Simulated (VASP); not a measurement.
Write the native input for VASP 6.6.1 that does the following.

- Task: relaxation of cell and atoms
- Functional: PBEsol
- Potentials or basis: VASP PAW PBE potentials, release 64 (Si)
- Cutoff: 600 eV
- k mesh: 8 × 8 × 8
- Occupations: gaussian, width 0.1 eV
- Spin: no spin polarisation
- Dipole correction: no
- Further INCAR settings: ALGO = Normal; EDIFF = 1e-06; IBRION = 2; EDIFFG = -0.01; NSW = 100; ISIF = 3

The structure of Si lies in POSCAR:

```
Si
1.0
   -3.3278250000      3.3278250000      3.3278250000
    3.3278250000     -3.3278250000      3.3278250000
    3.3278250000      3.3278250000     -3.3278250000
Si
8
Direct
    0.2031140000      0.5000000000      0.0000000000
    0.0000000000      0.2031140000      0.5000000000
    0.5000000000      0.0000000000      0.2031140000
    0.2968860000      0.2968860000      0.2968860000
    0.7968860000      0.5000000000      0.0000000000
    0.0000000000      0.7968860000      0.5000000000
    0.5000000000      0.0000000000      0.7968860000
    0.7031140000      0.7031140000      0.7031140000
```

One way to write it, as run:

INCAR

```
PREC = Accurate
ENCUT = 600
EDIFF = 1E-6
ISMEAR = 0
SIGMA = 0.1
LREAL = False
LASPH = True
NELM = 60
ALGO = Normal
ISIF = 3
LWAVE = False
LCHARG = False
GGA = PS
IBRION = 2
NSW = 100
EDIFFG = -0.01
```

KPOINTS

```
Automatic mesh
0
Gamma
  8 8 8
```

Potentials or basis: VASP PAW PBE potentials, release 64 (Si).

Command:

```bash
$ cat potpaw_PBE.64/Si/POTCAR > POTCAR
$ mpirun -np 1 vasp_std > vasp.out
```

Results of the run:

```json
{
  "Relaxed volume": "18.00 Å³/atom",
  "Relaxed cell": "a = 5.719 Å, b = 5.719 Å, c = 5.719 Å, α = 109.47°, β = 109.47°, γ = 109.47°",
  "Space group after relaxing (to 0.1 Å)": "Ia-3 (No. 206)",
  "Energy gained by relaxing": "2.8 meV/atom",
  "Ionic steps": "5",
  "Pressure after relaxing": "0.0 GPa",
  "Band gap on the k mesh": "zero (bands 16 and 17 overlap by 0.21 eV)"
}
```

Caveat: semilocal functionals underestimate gaps, and a narrow one can read as zero; the PAW data sets were made with another functional, which shifts forces and pressure a little.

It took 9.5 min on 1 thread of Intel Xeon 8259CL, on a shared host, peak memory 0.37 GiB.
